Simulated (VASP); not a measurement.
Wanted: the native input for a VASP 6.6.1 run.

| Quantity | Value |
| --- | --- |
| Task | single point |
| Functional | PBEsol |
| Potentials or basis | VASP PAW PBE potentials, release 64 (W_sv) |
| Cutoff | 400 eV |
| k mesh | 5 × 8 × 1 |
| Occupations | methfessel-paxton, width 0.1 eV |
| Spin | no spin polarisation |
| Dipole correction | yes |
| Further INCAR settings | ALGO = Normal; EDIFF = 1e-06; NBANDS = 88; NELMDL = -8 |

The structure of W lies in POSCAR:

```
W
1.0
    4.4608020640      0.0000000000      0.0000000000
    0.0000000000      2.7316722250      0.0000000000
    0.0000000000      0.0000000000     28.8772263630
W
11
Direct
    0.0000000000      0.0000000000      0.2770349167
    0.5000000000      0.3333333333      0.3216279334
    0.0000000000      0.6666666667      0.3662209500
    0.5000000000      1.0000000000      0.4108139667
    0.0000000000      0.3333333333      0.4554069833
    0.5000000000      0.6666666667      0.5000000000
    1.0000000000      1.0000000000      0.5445930167
    0.5000000000      0.3333333333      0.5891860333
    0.0000000000      0.6666666667      0.6337790500
    0.5000000000      1.0000000000      0.6783720666
    1.0000000000      0.3333333333      0.7229650833
```

One way to write it, as run:

INCAR

```
PREC = Accurate
ENCUT = 400
EDIFF = 1E-6
ISMEAR = 1
SIGMA = 0.1
LREAL = False
LASPH = True
NELM = 120
ALGO = Normal
ISIF = 2
LWAVE = False
LCHARG = True
LDIPOL = True
IDIPOL = 3
DIPOL = 0.5 0.5 0.500
GGA = PS
LELF = True
LVHAR = True
LVACPOTAV = True
NBANDS = 88
GGA_COMPAT = False
NELMDL = -8
```

KPOINTS

```
regular mesh
0
Gamma
  5 8 1
```

Potentials or basis: VASP PAW PBE potentials, release 64 (W_sv).

The run is started by

```console
$ cat potpaw_PBE.64/W_sv/POTCAR > POTCAR
$ mpirun -np 1 vasp_std > vasp.out
```

It gave:

```yaml
Largest_force: 2.101 eV/Å
Band_gap_on_the_k_mesh: zero (bands 77 and 78 overlap by 1.91 eV)
```

Caveat: the PAW data sets were made with another functional, which shifts forces and pressure a little; spin-orbit coupling is left out, which moves the levels of the heavy elements.

It took 27 min on 1 thread of Intel Xeon 8259CL (shared host), peak memory 0.41 GiB.
